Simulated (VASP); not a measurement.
Crystal: InGaAs2.

```
In Ga As
1.0
     2.11442    1.22076    6.90051
    -2.11442    1.22076    6.90051
     0.00000   -2.44152    6.90051
In Ga As
1 1 2
Cartesian
  0.0000 0.0000 12.9355
  0.0000 0.0000 2.5833
  0.0000 0.0000 0.0983
  0.0000 0.0000 10.2598
```

- Program: VASP 6.6.1
- Task: relaxation of cell and atoms
- Functional: PBEsol
- Potentials or basis: VASP PAW PBE potentials, release 64 (In_d, Ga_d, As)
- Cutoff: 600 eV
- k mesh: 12 × 12 × 12
- Occupations: gaussian, width 0.1 eV
- Spin: no spin polarisation

At the start: pressure -2.6 GPa; volume 26.72 Å³/atom.

Q: How do energy, volume and symmetry change on relaxing?

A: Over 8 steps the energy falls by 10.7 meV/atom and the volume is 25.46 Å³/atom (-4.7 %); space group R3m (No. 160, to 0.1 Å) before and after.

The path:
```csv
step,energy change (eV),largest force (eV/Å),pressure (GPa),volume (Å³)
1,0.0000,0.0407,-2.58,106.87
2,-0.0370,0.1002,1.00,100.36
3,-0.0417,0.0791,0.02,101.93
4,-0.0417,0.0780,-0.05,102.02
5,-0.0424,0.0520,-0.05,101.99
6,-0.0427,0.0164,-0.05,101.95
7,-0.0427,0.0076,0.03,101.80
8,-0.0428,0.0042,0.00,101.85
```

Final structure:
```
In Ga As
1.0
     2.07800    1.19973    6.80913
    -2.07800    1.19973    6.80913
     0.00000   -2.39946    6.80913
In Ga As
1 1 2
Direct
  0.62435 0.62435 0.62435
  0.12504 0.12504 0.12504
  0.00525 0.00525 0.00525
  0.49536 0.49536 0.49536
```

Caveat: the PAW data sets were made with another functional, which shifts forces and pressure a little.

Run time: the PBEsol cell relaxation behind this (4 atoms in its input) took 2.1 h of wall time on one MPI rank of Intel Xeon Platinum 8259CL (Skylake/Cascade Lake). Launch command: `mpirun -np 1 vasp_std > vasp.out`. The host was shared, so the time is rough.
